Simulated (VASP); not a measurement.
# Si15Ge (a cell with a defect) in VASP: single point with PBE

Aim: the single point of Si15Ge (a cell with a defect) with PBE.

All numbers are computed with VASP 6.6.1; they aren't measurements. Logs are shortened: lines on timing, memory, paths and dates and some standing lists are left out, and cuts for length are marked.

### Step 1. The cell of the first run

The cell holds a defect, 16 atoms: a = 7.757 Å, b = 7.757 Å, c = 7.757 Å, α = 60.00°, β = 60.00°, γ = 60.00°.

### Step 2. Single point, PBE

File INCAR:

```
SYSTEM = Si15Ge
PREC     = Accurate       ! precision mode
ENCUT    = 410            ! plane-wave cutoff, eV
EDIFF    = 1E-6           ! SCF threshold, eV
ISMEAR   = 0              ! smearing method
SIGMA    = 0.03           ! smearing width, eV
LREAL    = .FALSE.        ! projectors in reciprocal space
LASPH    = .TRUE.         ! aspherical terms in the spheres
NELM     = 120            ! most SCF steps
ALGO     = Normal         ! electronic algorithm
ISIF     = 2              ! what is computed and relaxed
LWAVE    = .FALSE.        ! write WAVECAR
LCHARG   = .FALSE.        ! write CHGCAR
GGA      = PE             ! functional
NBANDS   = 51             ! bands
GGA_COMPAT= .FALSE.
```

File KPOINTS:

```
Automatic mesh
0
G
  6 6 6
  0 0 0
```

File POSCAR:

```
Si15Ge
1.0
    0.0000000000      5.4853554807      5.4853554807
    5.4853554807      0.0000000000      5.4853554807
    5.4853554807      5.4853554807      0.0000000000
Ge Si
1 15
Direct
    0.0000000000      0.0000000000      0.0000000000
    0.0000153127      0.0000153127      0.4999846873
    0.0000153127      0.4999846873      0.0000153127
    0.0000153127      0.4999846873      0.4999846873
    0.1265325839      0.1265325839      0.1265325839
    0.1265325839      0.1265325839      0.6204022483
    0.1265325839      0.6204022483      0.1265325839
    0.1252041871      0.6249319376      0.6249319376
    0.4999846873      0.0000153127      0.0000153127
    0.4999846873      0.0000153127      0.4999846873
    0.4999846873      0.4999846873      0.0000153127
    0.5000000000      0.5000000000      0.5000000000
    0.6204022483      0.1265325839      0.1265325839
    0.6249319376      0.1252041871      0.6249319376
    0.6249319376      0.6249319376      0.1252041871
    0.6249319376      0.6249319376      0.6249319376
```

Potentials or basis: VASP PAW PBE potentials, release 64 (Ge_d, Si).

Run with:

```sh
cat potpaw_PBE.64/Ge_d/POTCAR potpaw_PBE.64/Si/POTCAR > POTCAR
mpirun -np 1 vasp_std > vasp.out
```

OUTCAR:

```text
SYSTEM = Si15Ge
   PREC = Accurate
   ENCUT = 410
   EDIFF = 1E-6
   ISMEAR = 0
   LREAL = .FALSE.
   LASPH = .TRUE.
   NELM = 120
   ISIF = 2
   GGA = PE

 ion  position               nearest neighbor table
   1  0.000  0.000  0.000-   6 2.40   7 2.40  13 2.40   5 2.40
   2  0.000  0.000  0.500-   5 2.37   6 2.37   8 2.38  14 2.38
   3  0.000  0.500  0.000-   5 2.37   7 2.37   8 2.38  15 2.38
   4  0.000  0.500  0.500-   6 2.37   7 2.37   8 2.38  16 2.38
   5  0.127  0.127  0.127-   2 2.37   3 2.37   9 2.37   1 2.40
   6  0.127  0.127  0.620-   4 2.37  10 2.37   2 2.37   1 2.40
[... 8 lines left out ...]
  15  0.625  0.625  0.125-  12 2.37  11 2.38   3 2.38   9 2.38
  16  0.625  0.625  0.625-  12 2.37  10 2.38  11 2.38   4 2.38

  LATTYP: Found a face centered cubic cell.
 ALAT       =    10.9707109614

  Lattice vectors:

 A1 = (   0.0000000000,   5.4853554807,   5.4853554807)
 A2 = (   5.4853554807,   0.0000000000,   5.4853554807)
 A3 = (   5.4853554807,   5.4853554807,   0.0000000000)

Analysis of symmetry for initial positions (statically):
=====================================================================
 Subroutine PRICEL returns:
 Original cell was already a primitive cell.

 Routine SETGRP: Setting up the symmetry group for a
 face centered cubic supercell.

 Subroutine GETGRP returns: Found 24 space group operations
 (whereof 24 operations were pure point group operations)
 out of a pool of 48 trial point group operations.

The static configuration has the point symmetry T_d .

Analysis of symmetry for dynamics (positions and initial velocities):
=====================================================================
 Subroutine PRICEL returns:
 Original cell was already a primitive cell.

 Routine SETGRP: Setting up the symmetry group for a
 face centered cubic supercell.

 Subroutine GETGRP returns: Found 24 space group operations
 (whereof 24 operations were pure point group operations)
 out of a pool of 48 trial point group operations.

The dynamic configuration has the point symmetry T_d .

 Subroutine INISYM returns: Found 24 space group operations
 (whereof 24 operations are pure point group operations),
 and found     1 'primitive' translations

----------------------------------------------------------------------------------------

                                     Primitive cell

  volume of cell :     330.0991

  direct lattice vectors                    reciprocal lattice vectors
     0.000000000  5.485355481  5.485355481    -0.091151795  0.091151795  0.091151795
     5.485355481  0.000000000  5.485355481     0.091151795 -0.091151795  0.091151795
     5.485355481  5.485355481  0.000000000     0.091151795  0.091151795 -0.091151795

  length of vectors
     7.757464115  7.757464115  7.757464115     0.157879541  0.157879541  0.157879541

  position of ions in fractional coordinates (direct lattice)
     0.000000000  0.000000000  0.000000000
     0.000015313  0.000015313  0.499984687
     0.000015313  0.499984687  0.000015313
     0.000015313  0.499984687  0.499984687
     0.126532584  0.126532584  0.126532584
     0.126532584  0.126532584  0.620402248
[... 8 lines left out ...]
     0.624931938  0.624931938  0.125204187
     0.624931938  0.624931938  0.624931938

  ion indices of the primitive-cell ions
   primitive index   ion index
                 1           1
                 2           2
                 3           3
                 4           4
                 5           5
                 6           6
[... 8 lines left out ...]
                15          15
                16          16

----------------------------------------------------------------------------------------

 KPOINTS: Automatic mesh

Automatic generation of k-mesh.
 Grid dimensions read from file:
 generate k-points for:    6    6    6

 Generating k-lattice:

  Cartesian coordinates                     Fractional coordinates (reciprocal lattice)
    -0.015191966  0.015191966  0.015191966     0.166666667  0.000000000  0.000000000
     0.015191966 -0.015191966  0.015191966     0.000000000  0.166666667  0.000000000
     0.015191966  0.015191966 -0.015191966     0.000000000  0.000000000  0.166666667

  Length of vectors
     0.026313257  0.026313257  0.026313257

  Shift w.r.t. Gamma in fractional coordinates (k-lattice)
     0.000000000  0.000000000  0.000000000

 Subroutine IBZKPT returns following result:
 ===========================================

 Found     16 irreducible k-points:

 Following reciprocal coordinates:
            Coordinates               Weight
  0.000000  0.000000  0.000000      1.000000
  0.166667  0.000000  0.000000      8.000000
  0.333333  0.000000  0.000000      8.000000
  0.500000  0.000000  0.000000      4.000000
  0.166667  0.166667  0.000000      6.000000
  0.333333  0.166667  0.000000     24.000000
[... 8 lines left out ...]
 -0.333333  0.333333  0.166667     24.000000
 -0.333333  0.500000  0.166667     12.000000
   k-points           NKPTS =     16   k-points in BZ     NKDIM =     16   number of bands    NBANDS=     51
   number of dos      NEDOS =    301   number of ions     NIONS =     16
   total plane-waves  NPLWV = 157464
   dimension x,y,z NGX =    54 NGY =   54 NGZ =   54
   dimension x,y,z NGXF=   108 NGYF=  108 NGZF=  108
   ions per type =               1  15
   NGX,Y,Z   is equivalent  to a cutoff of  11.57, 11.57, 11.57 a.u.
   NGXF,Y,Z  is equivalent  to a cutoff of  23.14, 23.14, 23.14 a.u.
 SYSTEM =  Si15Ge
   PREC   = accura    normal or accurate (medium, high low for compatibility)
   ISTART =      0    job   : 0-new  1-cont  2-samecut
   ICHARG =      2    charge: 1-file 2-atom 10-const
   ISPIN  =      1    spin polarized calculation?
   LNONCOLLINEAR =      F non collinear calculations
   LSORBIT =      F    spin-orbit coupling
   LASPH  =      T    aspherical Exc in radial PAW
   ENCUT  =  410.0 eV  30.13 Ry    5.49 a.u.  12.81 12.81 12.81*2*pi/ulx,y,z
   NELM   =    120;   NELMIN=  2; NELMDL= -5     # of ELM steps
   EDIFF  = 0.1E-05   stopping-criterion for ELM
   LREAL  =      F    real-space projection
   EDIFFG = 0.1E-04   stopping-criterion for IOM
   NSW    =      0    number of steps for IOM
   IBRION =     -1    ionic relax: 0-MD 1-quasi-New 2-CG
   NFREE  =      0    steps in history (QN), initial steepest desc. (CG)
   ISIF   =      2    stress and relaxation
   ISYM   =      2    0-nonsym 1-usesym 2-fastsym
   POTIM  = 0.5000    time-step for ionic-motion
   TEBEG  =    0.0;   TEEND  =   0.0 temperature during run
   PSTRESS=    0.0 pullay stress
   NELECT =      74.0000    total number of electrons
   NUPDOWN=      -1.0000    fix difference up-down
   EMIN   =  10.00;   EMAX   =-10.00  energy-range for DOS
   EFERMI =   0.00;   METHOD = LEGACY
   ISMEAR =     0;   SIGMA  =   0.03  broadening in eV -4-tet -1-fermi 0-gaus
   EFERMI_NEDOS =   21; number of points for ismear=-14 and -15
   IALGO  =     38    algorithm
   IMIX   =      4    mixing-type and parameters
     AMIX     =   0.40;   BMIX     =  1.00
     AMIX_MAG =   1.60;   BMIX_MAG =  1.00
  volume/ion in A,a.u.               =      20.63       139.23
  Fermi-wavevector in a.u.,A,eV,Ry     =   0.994498  1.879329 13.456522  0.989026
  Thomas-Fermi vector in A             =   2.126453
   LORBIT       =      0    0 simple, 1 ext, 2 COOP (PROOUT), +10 PAW based schemes
   GGA     = PE    functional components
   LHFCALC =     F    Hartree Fock is set to
   AEXX    =    0.0000 exact exchange contribution
   IVDW    =     0    specifies the selected vdW correction
   LEPSILON=     F    determine dielectric tensor
   LRPA    =     F    only Hartree local field effects (RPA)
 non-spin polarized calculation
 Gauss-broadening in eV      SIGMA  =   0.03
  energy-cutoff  :      410.00
  volume of cell :      330.10
 maximum number of plane-waves:      6253
 NGX is ok and might be reduce to    54
   NGX = 25   NGY = 25   NGZ = 25

 number of electron      73.9999987 magnetization

 Free energy of the ion-electron system (eV)
  ---------------------------------------------------
  ext. energy  EPLUGINS =         0.00000000
  ---------------------------------------------------
  free energy    TOTEN  =       -85.82569898 eV

  energy without entropy =      -85.82569898  energy(sigma->0) =      -85.82569898

 E-fermi :   5.7203     XC(G=0):  -9.3599

 val. band max:        5.5508788208   @ k =   0.0000   0.0000   0.0000
 cond. band min:       6.1019905472   @ k =   0.0000   0.0000   0.0000
 fundamental gap:      0.5511117264
 Fermi energy:         5.7202807797

 k-point     1 :       0.0000    0.0000    0.0000
  band No.  band energies     occupation
      1     -18.5246      2.00000
      2     -18.5246      2.00000
      3     -18.5246      2.00000
      4     -18.5002      2.00000
      5     -18.5002      2.00000
      6      -6.3206      2.00000
[... 41 lines left out ...]
     48       8.0987      0.00000
     49       8.0987      0.00000

 k-point     2 :       0.1667    0.0000    0.0000
  band No.  band energies     occupation
      1     -18.5246      2.00000
      2     -18.5246      2.00000
      3     -18.5246      2.00000
      4     -18.5001      2.00000
      5     -18.5001      2.00000
      6      -6.2321      2.00000
[... 41 lines left out ...]
     48       8.0600      0.00000
     49       8.3078      0.00000

 k-point     3 :       0.3333    0.0000    0.0000
  band No.  band energies     occupation
      1     -18.5246      2.00000
      2     -18.5246      2.00000
      3     -18.5246      2.00000
      4     -18.5001      2.00000
      5     -18.5001      2.00000
      6      -5.9702      2.00000
[... 665 lines left out ...]
     48       9.2186      0.00000
     49       9.2273      0.00000

 k-point    16 :      -0.3333    0.5000    0.1667
  band No.  band energies     occupation
      1     -18.5246      2.00000
      2     -18.5246      2.00000
      3     -18.5246      2.00000
      4     -18.5001      2.00000
      5     -18.5001      2.00000
      6      -5.2284      2.00000
[... 41 lines left out ...]
     48       9.0634      0.00000
     49       9.0729      0.00000
 [bands above 49 left out]

------------------------ aborting loop because EDIFF is reached ----------------------------------------

  FORCE on cell =-STRESS in cart. coord.  units (eV):
  Direction    XX          YY          ZZ          XY          YZ          ZX
  --------------------------------------------------------------------------------------
  -------------------------------------------------------------------------------------
  Total       -0.2070119     -0.2070119     -0.2070119     -0.0000000     -0.0000000      0.0000000
  in kB       -1.0047581     -1.0047581     -1.0047581     -0.0000000     -0.0000000      0.0000000
  external PRESSURE =      -1.0047581 kB  Pullay stress =       0.0000000 kB

 VOLUME and BASIS-vectors are now :
 -----------------------------------------------------------------------------
  energy-cutoff  :      410.00
  volume of cell :      330.10
      direct lattice vectors                 reciprocal lattice vectors
     0.000000000  5.485355481  5.485355481    -0.091151795  0.091151795  0.091151795
     5.485355481  0.000000000  5.485355481     0.091151795 -0.091151795  0.091151795
     5.485355481  5.485355481  0.000000000     0.091151795  0.091151795 -0.091151795

 POSITION                                       TOTAL-FORCE (eV/Angst)
 -----------------------------------------------------------------------------------
      0.00000      0.00000      0.00000         0.000000      0.000000      0.000000
      2.74268      2.74268      0.00017         0.000000      0.000000      0.000788
      2.74268      0.00017      2.74268         0.000000      0.000788      0.000000
      5.48519      2.74268      2.74268        -0.000788      0.000000      0.000000
      1.38815      1.38815      1.38815        -0.000679     -0.000679     -0.000679
      4.09720      4.09720      1.38815         0.000679      0.000679     -0.000679
[... 8 lines left out ...]
      4.11476      4.11476      6.85595        -0.000654     -0.000654      0.000654
      6.85595      6.85595      6.85595         0.000654      0.000654      0.000654
 -----------------------------------------------------------------------------------
    total drift:                                0.000001      0.000001      0.000001

  FREE ENERGIE OF THE ION-ELECTRON SYSTEM (eV)
  ---------------------------------------------------
  free  energy   TOTEN  =       -85.8256989808 eV

  energy  without entropy=      -85.8256989808  energy(sigma->0) =      -85.82569898
```

Wall time 6.1 min (1 thread of Intel Xeon (Emerald Rapids), shared host); peak memory 0.47 GiB.

What came out:

```
Free energy            : -85.8257 eV
Pressure               : -0.1 GPa
Band gap on the k mesh : 0.55 eV
```
